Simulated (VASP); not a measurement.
# KF: single point with PBE

KF:

```
K F
1.0
     3.17887    0.00000    0.00000
     0.00000    3.17887    0.00000
     0.00000    0.00000    3.17887
K F
1 1
Cartesian
  0.0000 0.0000 0.0000
  1.5894 1.5894 1.5894
```

```yaml
Program: VASP 6.6.1
Task: single point
Functional: PBE
Potentials_or_basis: VASP PAW PBE potentials, release 64 (K_sv, F)
Cutoff: 600 eV
k_mesh: 4 × 4 × 4
Occupations: gaussian, width 0.01 eV
Spin: no spin polarisation
Dipole_correction: no
Further_INCAR_settings: ALGO = Normal; EDIFF = 1e-06; NBANDS = 15
```

* Pressure: 3.0 GPa
* Band gap on the k mesh: 6.80 eV, indirect (least direct gap 6.84 eV)

Levels at points of the mesh, in eV from the valence-band top:
```csv
k point,band 6,band 7,band 8,band 9,band 10,band 11
"(0.00, 0.00, 0.00)",-0.04,-0.04,-0.04,6.80,8.38,8.38
"(0.50, 0.00, 0.00)",-1.33,-0.19,-0.19,9.44,9.85,11.62
"(0.50, 0.50, 0.00)",-0.63,-0.63,0.00,8.67,9.24,12.17
"(0.50, 0.50, 0.50)",-1.17,-1.17,-1.17,10.78,10.78,10.78
```

Wall time 15 s on 1 thread of AMD EPYC 7R13, on a shared host, peak memory 0.12 GiB.

Caveat: the k points lie up to 0.49 Å⁻¹ apart. A k mesh can miss the band edges.
